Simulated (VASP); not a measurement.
Write the native input for VASP 6.6.1 that does the following.

```yaml
Task: single point
Functional: PBEsol
Potentials_or_basis: VASP PAW PBE potentials, release 64 (Cd, S)
Cutoff: 520 eV
k_mesh: 9 × 9 × 8
Occupations: gaussian, width 0.02 eV
Spin: no spin polarisation
Dipole_correction: no
Further_INCAR_settings: ALGO = Normal; EDIFF = 1e-06; NBANDS = 16; ISYM = 0
```

The structure of CdS lies in POSCAR:

```
CdS
1.0
    3.9832742419      0.0000000000      0.0000000000
   -1.9916371210      3.4496166838      0.0000000000
    1.9916371210     -1.1498722279      3.4998730803
Cd S
1 1
Direct
    0.0000000000      0.0000000000      0.0000000000
    0.7500000000      0.2500000000      0.7500000000
```

One way to write it, as run:

INCAR

```
  PREC = Accurate
  ENCUT = 520
  EDIFF = 1E-6
  ISMEAR = 0
  SIGMA = 0.02
  LREAL = F
  LASPH = T
  NELM = 80
  ALGO = Normal
  ISIF = 2
  LWAVE = F
  LCHARG = T
  GGA = PS
  LELF = T
  LVHAR = T
  NBANDS = 16
  ISYM = 0
```

KPOINTS

```
Automatic mesh
0
Gamma
  9 9 8
```

Potentials or basis: VASP PAW PBE potentials, release 64 (Cd, S).

Command:

```console
$ cat potpaw_PBE.64/Cd/POTCAR potpaw_PBE.64/S/POTCAR > POTCAR
$ mpirun -np 1 vasp_std > vasp.out
```

It gave:

```json
{"Pressure": "2.8 GPa", "Largest force": "0.527 eV/Å", "Band gap on the k mesh": "0.95 eV"}
```

Caveat: the stress differs along the axes, from -3 to 5 GPa; the PAW data sets were made with another functional, which shifts forces and pressure a little.

Wall time 5.5 min on 1 thread of Oxide Virtual Turin-like Processor (shared host), peak memory 0.33 GiB.
